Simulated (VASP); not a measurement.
AcN, 4 atoms in the cell. The structure is hexagonal, space group P6_3mc (No. 186). The conventional cell has a = 4.328 Å, b = 4.328 Å, c = 7.089 Å, α = 90.00°, β = 90.00°, γ = 120.00°. Ac (site symmetry 3m) has 4 N at 2.65 to 2.66 Å within 3.5 Å. Within 3.5 Å of N (site symmetry 3m) lie 4 Ac at 2.65 to 2.66 Å. 

| Quantity | Value |
| --- | --- |
| Program | VASP 6.6.1 |
| Task | single point |
| Functional | PBEsol |
| Potentials or basis | VASP PAW PBE potentials, release 64 (Ac, N) |
| Cutoff | 520 eV |
| k mesh | 6 × 6 × 4 |
| Occupations | gaussian, width 0.05 eV |
| Spin | no spin polarisation |
| Dipole correction | no |
| Further INCAR settings | ALGO = Normal; EDIFF = 1e-06; NBANDS = 24 |

Potentials or basis: VASP PAW PBE potentials, release 64 (Ac, N).

Run with:

```console
$ cat potpaw_PBE.64/Ac/POTCAR potpaw_PBE.64/N/POTCAR > POTCAR
$ mpirun -np 1 vasp_std > vasp.out
```

Hardware: 1 thread of Intel(R) Xeon(R) Platinum 8488C (Sapphire Rapids) (shared host).

Problem. Estimate the wall time of this run.

Solution. It took 61 s on 1 thread of Intel(R) Xeon(R) Platinum 8488C (Sapphire Rapids), with other jobs on the host, peak memory 0.26 GiB. Counts: scf iterations 17, k points 21.
